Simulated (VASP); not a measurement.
Wanted: the native input for a VASP 6.6.1 run.

* Task: single point
* Functional: PBE
* Potentials or basis: VASP PAW PBE potentials, release 64 (Cm, Pd)
* Cutoff: 520 eV
* k mesh: 8 × 8 × 8
* Occupations: gaussian, width 0.05 eV
* Spin: collinear spin
* Starting moments: [7.3, 0.0, 0.0, 0.0] μB
* Dipole correction: no
* Further INCAR settings: ALGO = Normal; EDIFF = 1e-07; NBANDS = 36

The structure of CmPd3 lies in POSCAR:

```
CmPd3
1.0
    4.1469983617      0.0000000000      0.0000000000
    0.0000000000      4.1469983617      0.0000000000
    0.0000000000      0.0000000000      4.1469983617
Cm Pd
1 3
Direct
    0.0000000000      0.0000000000      0.0000000000
    0.0000000000      0.5000000000      0.5000000000
    0.5000000000      0.5000000000      0.0000000000
    0.5000000000      0.0000000000      0.5000000000
```

These files were run (other wordings do the same):

INCAR

```
SYSTEM = CmPd3
PREC = Accurate
ENCUT = 520
EDIFF = 1E-7
ISMEAR = 0
SIGMA = 0.05
LREAL = .FALSE.
LASPH = .TRUE.
NELM = 150
ALGO = Normal
ISIF = 2
LWAVE = .FALSE.
LCHARG = .FALSE.
ISPIN = 2
MAGMOM = 7.3 0 0 0
LORBIT = 11
LMAXMIX = 6
GGA = PE
NBANDS = 36
```

KPOINTS

```
Automatic mesh
0
G
  8 8 8
  0 0 0
```

Potentials or basis: VASP PAW PBE potentials, release 64 (Cm, Pd).

Run with:

```bash
$ cat potpaw_PBE.64/Cm/POTCAR potpaw_PBE.64/Pd/POTCAR > POTCAR
$ mpirun -np 1 vasp_std > vasp.out
```

Results of the run:

```yaml
Pressure: -0.4 GPa
Net_moment: -1.03 μB per cell
Site_moments: Cm -1.17; Pd +0.06 μB
Valence_electrons_inside_the_program's_atomic_spheres: Cm 16.42; Pd 9.43
```

Caveat: the magnetic or orbital state may not be the lowest.

Run time: 4.8 min on 1 thread of AMD EPYC 9R45 96-Core Processor (Zen 5), on a shared host, peak memory 0.28 GiB.
